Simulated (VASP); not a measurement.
Here is a VASP 6.6.1 calculation.

Contents of INCAR:

```
SYSTEM = SnGe
  ALGO = Normal
  DIPOL = 0.5 0.5 0.333
  EDIFF = 1E-6
  ENCUT = 410
  GGA = PE
  GGA_COMPAT = .False.
  IDIPOL = 3
  ISIF = 2
  ISMEAR = -1
  LASPH = .True.
  LCHARG = .False.
  LDIPOL = .True.
  LREAL = .False.
  LWAVE = .False.
  NBANDS = 21
  NELM = 120
  NELMDL = -8
  PREC = Accurate
  SIGMA = 0.02
```

KPOINTS

```
k-points
0
Gamma
  6 6 1
  0 0 0
```

File POSCAR:

```
SnGe
1.0
    4.3647752470      0.0000000000      0.0000000000
   -2.1823876235      3.7800062457      0.0000000000
    0.0000000000      0.0000000000     24.6000000000
Sn Ge
1 1
Direct
    0.3333333333      0.6666666667      0.3176717854
    0.6666666667      0.3333333333      0.3489948812
```

Potentials or basis: VASP PAW PBE potentials, release 64 (Sn_d, Ge_d).

Launch:

```bash
$ cat potpaw_PBE.64/Sn_d/POTCAR potpaw_PBE.64/Ge_d/POTCAR > POTCAR
$ mpirun -np 1 vasp_std > vasp.out
```

(1) Predict the band gap on the k mesh.

Results:

(1) 0.19 eV.

Caveat: semilocal functionals underestimate gaps, and a narrow one can read as zero; spin-orbit coupling is left out, which moves the levels of the heavy elements.

The PBE single point behind this (2 atoms in its input) needed 86 s of wall time on one MPI rank of Intel Xeon Platinum 8259CL (Skylake/Cascade Lake). The host was shared, so the time is rough.
